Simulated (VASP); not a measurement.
# Ag (Fm-3m) in VASP: notebook

Runs on Ag. Level: r2SCAN+rVV10. Tasks: single point.

Program: VASP 6.6.1. These are calculated values, not measurements. Logs are shortened: lines on timing, memory, paths and dates and some standing lists are left out, and cuts for length are marked.

### 1 The cell of the first run

The structure is cubic, space group Fm-3m (No. 225). The conventional cell has a = 4.076 Å, b = 4.076 Å, c = 4.076 Å, α = 90.00°, β = 90.00°, γ = 90.00°. Ag (site symmetry m-3m) has 12 Ag at 2.88 Å within 3.8 Å.

### 2 Single point, r2SCAN+rVV10

POSCAR reads:

```
Ag
1.0
    0.0000000000      2.0381266029      2.0381266029
    2.0381266029      0.0000000000      2.0381266029
    2.0381266029      2.0381266029      0.0000000000
Ag
1
Direct
    0.0000000000      0.0000000000      0.0000000000
```

INCAR.step1 reads:

```
PREC = Accurate
ENCUT = 550
ISMEAR = 0
SIGMA = 0.1
LREAL = False
LASPH = True
NELM = 120
NBANDS = 12
GGA = PE
ALGO = Normal
EDIFF = 1E-5
LWAVE = True
LCHARG = False
GGA_COMPAT = False
```

INCAR.step2 reads:

```
PREC = Accurate
ENCUT = 550
EDIFF = 1E-6
ISMEAR = 0
SIGMA = 0.1
LREAL = False
LASPH = True
NELM = 120
ALGO = Normal
ISIF = 2
LWAVE = False
LCHARG = False
METAGGA = R2SCAN
LMIXTAU = True
LUSE_VDW = True
IVDW_NL = 2
BPARAM = 11.95
CPARAM = 0.0093
NBANDS = 12
ISTART = 1
GGA_COMPAT = False
```

KPOINTS reads:

```
Automatic mesh
0
Gamma
  18 18 18
```

Potentials or basis: VASP PAW PBE potentials, release 64 (Ag).

On the command line:

```bash
> cat potpaw_PBE.64/Ag/POTCAR > POTCAR
> cp INCAR.step1 INCAR
> mpirun -np 1 vasp_std > vasp.out
> cp INCAR.step2 INCAR
> mpirun -np 1 vasp_std > vasp.out
```

OUTCAR:

```text
PREC = Accurate
   ENCUT = 550
   EDIFF = 1E-6
   ISMEAR = 0
   LREAL = False
   LASPH = True
   NELM = 120
   ISIF = 2
   METAGGA = R2SCAN
   IVDW_NL = 2
   BPARAM = 11.95
   ISTART = 1

 ion  position               nearest neighbor table
   1  0.000  0.000  0.000-

  LATTYP: Found a face centered cubic cell.
 ALAT       =     4.0762532058

  Lattice vectors:

 A1 = (   0.0000000000,   2.0381266029,   2.0381266029)
 A2 = (   2.0381266029,   0.0000000000,   2.0381266029)
 A3 = (   2.0381266029,   2.0381266029,   0.0000000000)

Analysis of symmetry for initial positions (statically):
=====================================================================
 Subroutine PRICEL returns:
 Original cell was already a primitive cell.

 Routine SETGRP: Setting up the symmetry group for a
 face centered cubic supercell.

 Subroutine GETGRP returns: Found 48 space group operations
 (whereof 48 operations were pure point group operations)
 out of a pool of 48 trial point group operations.

The static configuration has the point symmetry O_h .

Analysis of symmetry for dynamics (positions and initial velocities):
=====================================================================
 Subroutine PRICEL returns:
 Original cell was already a primitive cell.

 Routine SETGRP: Setting up the symmetry group for a
 face centered cubic supercell.

 Subroutine GETGRP returns: Found 48 space group operations
 (whereof 48 operations were pure point group operations)
 out of a pool of 48 trial point group operations.

The dynamic configuration has the point symmetry O_h .

 Subroutine INISYM returns: Found 48 space group operations
 (whereof 48 operations are pure point group operations),
 and found     1 'primitive' translations

----------------------------------------------------------------------------------------

                                     Primitive cell

  volume of cell :      16.9326

  direct lattice vectors                    reciprocal lattice vectors
     0.000000000  2.038126603  2.038126603    -0.245323327  0.245323327  0.245323327
     2.038126603  0.000000000  2.038126603     0.245323327 -0.245323327  0.245323327
     2.038126603  2.038126603  0.000000000     0.245323327  0.245323327 -0.245323327

  length of vectors
     2.882346284  2.882346284  2.882346284     0.424912467  0.424912467  0.424912467

  position of ions in fractional coordinates (direct lattice)
     0.000000000  0.000000000  0.000000000

  ion indices of the primitive-cell ions
   primitive index   ion index
                 1           1

----------------------------------------------------------------------------------------

 KPOINTS: Automatic mesh

Automatic generation of k-mesh.
 Grid dimensions read from file:
 generate k-points for:   18   18   18

 Generating k-lattice:

  Cartesian coordinates                     Fractional coordinates (reciprocal lattice)
    -0.013629074  0.013629074  0.013629074     0.055555556  0.000000000  0.000000000
     0.013629074 -0.013629074  0.013629074     0.000000000  0.055555556  0.000000000
     0.013629074  0.013629074 -0.013629074     0.000000000  0.000000000  0.055555556

  Length of vectors
     0.023606248  0.023606248  0.023606248

  Shift w.r.t. Gamma in fractional coordinates (k-lattice)
     0.000000000  0.000000000  0.000000000

 Subroutine IBZKPT returns following result:
 ===========================================

 Found    195 irreducible k-points:

 Following reciprocal coordinates:
            Coordinates               Weight
  0.000000  0.000000  0.000000      1.000000
  0.055556  0.000000  0.000000      8.000000
  0.111111  0.000000  0.000000      8.000000
  0.166667  0.000000  0.000000      8.000000
  0.222222  0.000000  0.000000      8.000000
  0.277778  0.000000  0.000000      8.000000
[... 16 lines left out ...]
 -0.277778  0.055556  0.000000     24.000000
 -0.222222  0.055556  0.000000     24.000000
 [... further k-points ...]
   k-points           NKPTS =    195   k-points in BZ     NKDIM =    195   number of bands    NBANDS=     12
   number of dos      NEDOS =    301   number of ions     NIONS =      1
   total plane-waves  NPLWV =  13824
   dimension x,y,z NGX =    24 NGY =   24 NGZ =   24
   dimension x,y,z NGXF=    48 NGYF=   48 NGZF=   48
   ions per type =               1
   NGX,Y,Z   is equivalent  to a cutoff of  13.84, 13.84, 13.84 a.u.
   NGXF,Y,Z  is equivalent  to a cutoff of  27.69, 27.69, 27.69 a.u.
 SYSTEM =  unknown system
   PREC   = accura    normal or accurate (medium, high low for compatibility)
   ISTART =      1    job   : 0-new  1-cont  2-samecut
   ICHARG =      0    charge: 1-file 2-atom 10-const
   ISPIN  =      1    spin polarized calculation?
   LNONCOLLINEAR =      F non collinear calculations
   LSORBIT =      F    spin-orbit coupling
   LASPH  =      T    aspherical Exc in radial PAW
   ENCUT  =  550.0 eV  40.42 Ry    6.36 a.u.   5.51  5.51  5.51*2*pi/ulx,y,z
   NELM   =    120;   NELMIN=  2; NELMDL=  0     # of ELM steps
   EDIFF  = 0.1E-05   stopping-criterion for ELM
   LREAL  =      F    real-space projection
   EDIFFG = 0.1E-04   stopping-criterion for IOM
   NSW    =      0    number of steps for IOM
   IBRION =     -1    ionic relax: 0-MD 1-quasi-New 2-CG
   NFREE  =      0    steps in history (QN), initial steepest desc. (CG)
   ISIF   =      2    stress and relaxation
   ISYM   =      2    0-nonsym 1-usesym 2-fastsym
   POTIM  = 0.5000    time-step for ionic-motion
   TEBEG  =    0.0;   TEEND  =   0.0 temperature during run
   PSTRESS=    0.0 pullay stress
   NELECT =      11.0000    total number of electrons
   NUPDOWN=      -1.0000    fix difference up-down
   EMIN   =  10.00;   EMAX   =-10.00  energy-range for DOS
   EFERMI =   0.00;   METHOD = LEGACY
   ISMEAR =     0;   SIGMA  =   0.10  broadening in eV -4-tet -1-fermi 0-gaus
   EFERMI_NEDOS =   21; number of points for ismear=-14 and -15
   IALGO  =     38    algorithm
   IMIX   =      4    mixing-type and parameters
     AMIX     =   0.40;   BMIX     =  1.00
     AMIX_MAG =   1.60;   BMIX_MAG =  1.00
  volume/ion in A,a.u.               =      16.93       114.27
  Fermi-wavevector in a.u.,A,eV,Ry     =   1.417853  2.679354 27.351893  2.010307
  Thomas-Fermi vector in A             =   2.539040
   LORBIT       =      0    0 simple, 1 ext, 2 COOP (PROOUT), +10 PAW based schemes
   METAGGA = R2SCAN    functional components
   LHFCALC =     F    Hartree Fock is set to
   AEXX    =    0.0000 exact exchange contribution
   IVDW_NL    =     2    kernel type
   BPARAM     =11.9500
   IVDW    =     0    specifies the selected vdW correction
   LEPSILON=     F    determine dielectric tensor
   LRPA    =     F    only Hartree local field effects (RPA)
 non-spin polarized calculation
 Gauss-broadening in eV      SIGMA  =   0.10
  energy-cutoff  :      550.00
  volume of cell :       16.93
 maximum number of plane-waves:       531
 NGX is ok and might be reduce to    24

 number of electron      10.9999999 magnetization

 Free energy of the ion-electron system (eV)
  ---------------------------------------------------
  ext. energy  EPLUGINS =         0.00000000
  ---------------------------------------------------
  free energy    TOTEN  =       -21.03826573 eV

  energy without entropy =      -21.03731047  energy(sigma->0) =      -21.03778810

 E-fermi :   8.4589     XC(G=0): -13.0560

 val. band max:        8.4241571636   @ k =   0.5000   0.1667   0.0556
 cond. band min:       8.5969124124   @ k =   0.5000   0.3333   0.1111
 fundamental gap:      0.1727552487
 Fermi energy:         8.4589184128

 k-point     1 :       0.0000    0.0000    0.0000
  band No.  band energies     occupation
      1       0.4701      2.00000
      2       3.3508      2.00000
      3       3.3508      2.00000
      4       3.3508      2.00000
      5       4.4117      2.00000
      6       4.4117      2.00000
      7      25.1575      0.00000
      8      28.9316      0.00000
      9      28.9316      0.00000
     10      28.9316      0.00000
     11      33.8965      0.00000
     12      35.0056      0.00000

 k-point     2 :       0.0556    0.0000    0.0000
  band No.  band energies     occupation
      1       0.5707      2.00000
      2       3.3276      2.00000
      3       3.3789      2.00000
      4       3.3789      2.00000
      5       4.4008      2.00000
      6       4.4008      2.00000
      7      25.1768      0.00000
      8      28.0511      0.00000
      9      28.9710      0.00000
     10      28.9710      0.00000
     11      34.0101      0.00000
     12      34.8991      0.00000

 k-point     3 :       0.1111    0.0000    0.0000
  band No.  band energies     occupation
      1       0.8603      2.00000
      2       3.2748      2.00000
      3       3.4517      2.00000
      4       3.4517      2.00000
      5       4.3798      2.00000
      6       4.3798      2.00000
      7      24.9185      0.00000
      8      26.5832      0.00000
      9      29.0661      0.00000
     10      29.0661      0.00000
     11      33.1590      0.00000
     12      34.5183      0.00000
[... 286 lines left out ...]
 k-point    23 :      -0.2778    0.0556    0.0000
  band No.  band energies     occupation
      1       1.9727      2.00000
      2       3.4856      2.00000
      3       3.5469      2.00000
      4       4.0870      2.00000
      5       4.5655      2.00000
      6       5.1259      2.00000
      7      18.3125      0.00000
      8      25.0735      0.00000
      9      27.3715      0.00000
     10      29.9070      0.00000
     11      31.6716      0.00000
     12      31.8562      0.00000

 k-point    24 :      -0.2222    0.0556    0.0000
  band No.  band energies     occupation
      1       1.8754      2.00000
      2       3.3977      2.00000
      3       3.6016      2.00000
      4       3.6437      2.00000
      5       4.3660      2.00000
      6       4.7564      2.00000
      7      20.5395      0.00000
      8      25.3905      0.00000
      9      27.9226      0.00000
     10      30.5827      0.00000
     11      31.1709      0.00000
     12      32.1918      0.00000

 [... further k-points ...]
[... 5 lines left out ...]
  --------------------------------------------------------------------------------------
  -------------------------------------------------------------------------------------
  Total        0.0502382      0.0502382      0.0502382     -0.0000000      0.0000000      0.0000000
  in kB        4.7535810      4.7535810      4.7535810     -0.0000000      0.0000000      0.0000000
  external PRESSURE =       4.7535810 kB  Pullay stress =       0.0000000 kB

 VOLUME and BASIS-vectors are now :
 -----------------------------------------------------------------------------
  energy-cutoff  :      550.00
  volume of cell :       16.93
      direct lattice vectors                 reciprocal lattice vectors
     0.000000000  2.038126603  2.038126603    -0.245323327  0.245323327  0.245323327
     2.038126603  0.000000000  2.038126603     0.245323327 -0.245323327  0.245323327
     2.038126603  2.038126603  0.000000000     0.245323327  0.245323327 -0.245323327

 POSITION                                       TOTAL-FORCE (eV/Angst)
 -----------------------------------------------------------------------------------
      0.00000      0.00000      0.00000         0.000000      0.000000      0.000000
 -----------------------------------------------------------------------------------
    total drift:                               -0.000000      0.000000      0.000000

  FREE ENERGIE OF THE ION-ELECTRON SYSTEM (eV)
  ---------------------------------------------------
  free  energy   TOTEN  =       -21.0382657289 eV

  energy  without entropy=      -21.0373104740  energy(sigma->0) =      -21.03778810
```

Wall time 1.7 min (1 thread of Intel Xeon 8481C, shared host); peak memory 0.25 GiB.

What came out:

* Free energy: -21.0383 eV
* Pressure: 0.5 GPa
* Band gap on the k mesh: zero (an odd number of electrons rules out a gap without spin polarisation)

Levels at points of the mesh, in eV from the Fermi level:
```csv
k point,band 4,band 5,band 6,band 7,band 8,band 9
"(0.00, 0.00, 0.00)",-5.11,-4.05,-4.05,16.70,20.47,20.47
"(0.50, 0.00, 0.00)",-3.22,-3.22,-0.33,3.79,15.93,18.73
"(0.50, 0.50, 0.00)",-3.00,-3.00,1.75,7.07,11.21,11.21
```

Caveat: the PAW data sets were made with another functional, which shifts forces and pressure a little.

### 3 Single point, r2SCAN+rVV10

This run uses another cell than the first one, of 16.73 Å³/atom.

POSCAR reads:

```
Ag
1.0
    0.0000000000      2.0300000000      2.0300000000
    2.0300000000      0.0000000000      2.0300000000
    2.0300000000      2.0300000000      0.0000000000
Ag
1
Direct
    0.0000000000      0.0000000000      0.0000000000
```

INCAR.step1 reads:

```
SYSTEM = Ag
PREC = Accurate ; ENCUT = 550
ISMEAR = 0 ; SIGMA = 0.1
LREAL = .False. ; LASPH = .True.
NELM = 120 ; NBANDS = 12
GGA = PE ; ALGO = Normal
EDIFF = 1E-5 ; LWAVE = .True.
LCHARG = .False. ; GGA_COMPAT = .False.
```

INCAR.step2 reads:

```
SYSTEM = Ag
PREC = Accurate ; ENCUT = 550
EDIFF = 1E-6 ; ISMEAR = 0
SIGMA = 0.1 ; LREAL = .False.
LASPH = .True. ; NELM = 120
ALGO = Normal ; ISIF = 2
LWAVE = .False. ; LCHARG = .False.
METAGGA = R2SCAN ; LMIXTAU = .True.
LUSE_VDW = .True. ; IVDW_NL = 2
BPARAM = 11.95 ; CPARAM = 0.0093
NBANDS = 12 ; ISTART = 1
GGA_COMPAT = .False.
```

KPOINTS reads:

```
regular mesh
0
Gamma
  8 8 8
  0 0 0
```

Potentials or basis: VASP PAW PBE potentials, release 64 (Ag).

On the command line:

```bash
> cat potpaw_PBE.64/Ag/POTCAR > POTCAR
> cp INCAR.step1 INCAR
> mpirun -np 1 vasp_std > vasp.out
> cp INCAR.step2 INCAR
> mpirun -np 1 vasp_std > vasp.out
```

Run time: 32 s. Hardware: 1 thread of Intel Xeon 8481C, shared host; peak memory 0.21 GiB.

It converged, with:

```
Free energy            : -21.0028 eV
Pressure               : 2.5 GPa
Band gap on the k mesh : zero (an odd number of electrons rules out a gap without spin polarisation)
```

Levels at points of the mesh, in eV from the Fermi level:
| k point | band 4 | band 5 | band 6 | band 7 | band 8 | band 9 |
| --- | --- | --- | --- | --- | --- | --- |
| (0.00, 0.00, 0.00) | -4.97 | -3.89 | -3.89 | 16.91 | 20.75 | 20.75 |
| (0.50, 0.00, 0.00) | -3.04 | -3.04 | -0.19 | 4.04 | 16.14 | 19.04 |
| (0.50, 0.50, 0.00) | -2.82 | -2.82 | 1.92 | 7.35 | 11.45 | 11.45 |

Caveat: the PAW data sets were made with another functional, which shifts forces and pressure a little.

The gap in the log of VASP goes by the Fermi energy; the results here count the filled bands.